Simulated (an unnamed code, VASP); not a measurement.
BeCdS3: VASP beside the unnamed code

```xyz
10
Lattice="3.2660 1.8857 4.6128 -3.2660 1.8857 4.6128 0.0000 -3.7713 4.6128" Properties=species:S:1:pos:R:3 pbc="T T T"
Be    0.0000    0.0000    6.9192
Be    0.0000    0.0000    0.0000
Cd    0.0000    0.0000   10.3788
Cd    0.0000    0.0000    3.4596
S     1.9738   -0.3525    8.0724
S    -0.6816    1.8857    8.0724
S    -1.2922   -1.5331    8.0724
S    -1.9738    0.3525    5.7660
S     0.6816   -1.8857    5.7660
S     1.2922    1.5331    5.7660
```

Alike in both runs: functional PBE; k mesh 4 × 4 × 4; occupations gaussian, width 0.1 eV; no spin polarisation.

The unnamed code relaxed the structure, and its values are those at the end. VASP's run is a single point on that final structure, the one shown.

```csv
,VASP,unnamed code
version,VASP 6.6.1,unnamed code
potentials or method,"VASP PAW PBE potentials, release 64 (Be, Cd, S)","scalar-relativistic, plane waves, PAW"
plane-wave cutoff (eV),520,420
valence electrons in the cell,64,80
```

The unnamed code gave:

- gap on the k mesh at the Fermi level (eV): none
- pressure (GPa): 0.0
- rms of the force components (eV/Å): 0.002

**Question.** What did VASP give for the same quantities?

**Answer.** gap on the k mesh at the Fermi level (eV): none; pressure (GPa): 0.2; rms of the force components (eV/Å): 0.010.

A gap of «none» marks a metal or a gap that the smearing closes. VASP's potentials hold 64 valence electrons a cell and the unnamed code's 80, so a difference there can come from the potentials and not from the codes.

Time and hardware:

- unnamed code: 92 s of wall time on 1 thread of an Intel Xeon at 2.5 GHz (Skylake/Cascade Lake), started by `dft run input.yaml --threads 1 --pin off --max-ram 2560MiB --backend cpu --events-out ev --progress --plain --runs-dir out`.

Each run was timed once on a shared host, so it is rough. The unnamed code's time covers its whole relaxation, of 7 steps. The unnamed code was a development build.
